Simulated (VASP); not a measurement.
Write the native input for VASP 6.6.1 that does the following.

* Task: single point
* Functional: PBEsol
* Potentials or basis: VASP PAW PBE potentials, release 64 (H, Cl)
* Cutoff: 520 eV
* k mesh: 3 × 3 × 3
* Occupations: fermi-dirac, width 0.16 eV
* Spin: no spin polarisation
* Dipole correction: no
* Further INCAR settings: LREAL = Auto; ALGO = Normal; EDIFF = 1e-06; NBANDS = 46

The structure of HCl lies in POSCAR:

```
HCl
1.0
    0.0000000000      5.6362490000      5.6362490000
    5.6362490000      0.0000000000      5.6362490000
    5.6362490000      5.6362490000      0.0000000000
H Cl
8 8
Direct
   -0.1824262910      0.1536305440     -0.2004347217
    0.0227988508     -0.7849901592      1.2293637133
    0.2576536274      0.0359458924     -0.0654158466
    0.1397471971      0.6894567646      0.2944245366
    0.8050833098     -0.3064892981     -0.0878332380
    0.4766467912     -0.3450344369      0.5805279362
    0.3187580960      0.5015214906     -0.0277666938
    0.6853494230      0.4915858047      0.3314793225
    0.2482502104      0.3365713616      0.1291461751
    0.2438235074      0.1883788314      0.7791972995
    0.2920381977      0.7550234207      0.1811488456
    0.3478909466      0.7129209515      0.7349213990
    0.8624796385      0.1757285741      0.2770016016
    0.7271325309      0.3458860671      0.7601686867
    0.6955246299      0.6725306139      0.2664271930
    0.7217920997      0.7405457069      0.7803061930
```

One way to write it, as run:

INCAR

```
SYSTEM = HCl
ALGO     = Normal         ! electronic algorithm
EDIFF    = 1E-6           ! SCF threshold, eV
ENCUT    = 520            ! plane-wave cutoff, eV
GGA      = PS             ! functional
ISIF     = 2              ! what is computed and relaxed
ISMEAR   = -1             ! smearing method
LASPH    = .TRUE.         ! aspherical terms in the spheres
LCHARG   = .TRUE.         ! write CHGCAR
LELF     = .TRUE.         ! ELF
LREAL    = Auto         
LVHAR    = .TRUE.       
LWAVE    = .FALSE.        ! write WAVECAR
NBANDS   = 46             ! bands
NELM     = 80             ! most SCF steps
PREC     = Accurate       ! precision mode
SIGMA    = 0.16           ! smearing width, eV
```

KPOINTS

```
k-points
0
G
  3 3 3
  0 0 0
```

Potentials or basis: VASP PAW PBE potentials, release 64 (H, Cl).

The run is started by

```console
$ cat potpaw_PBE.64/H/POTCAR potpaw_PBE.64/Cl/POTCAR > POTCAR
$ mpirun -np 1 vasp_std > vasp.out
```

Results of the run:

| Item | Value |
| --- | --- |
| Pressure | 2.0 GPa |
| Largest force | 2.610 eV/Å |
| Band gap on the k mesh | 5.01 eV (least direct gap 5.06 eV) |

Caveat: the atoms stand as in a frame of molecular dynamics; this functional lacks dispersion, which holds the molecules together, so the pressure and a relaxed volume are unreliable; the PAW data sets were made with another functional, which shifts forces and pressure a little; an odd mesh through Γ misses points on the zone boundary, where band edges can lie.

Wall time 3.8 min on 1 thread of AMD EPYC 9R45 96-Core Processor (Zen 5), with other jobs on the host, peak memory 0.5 GiB.
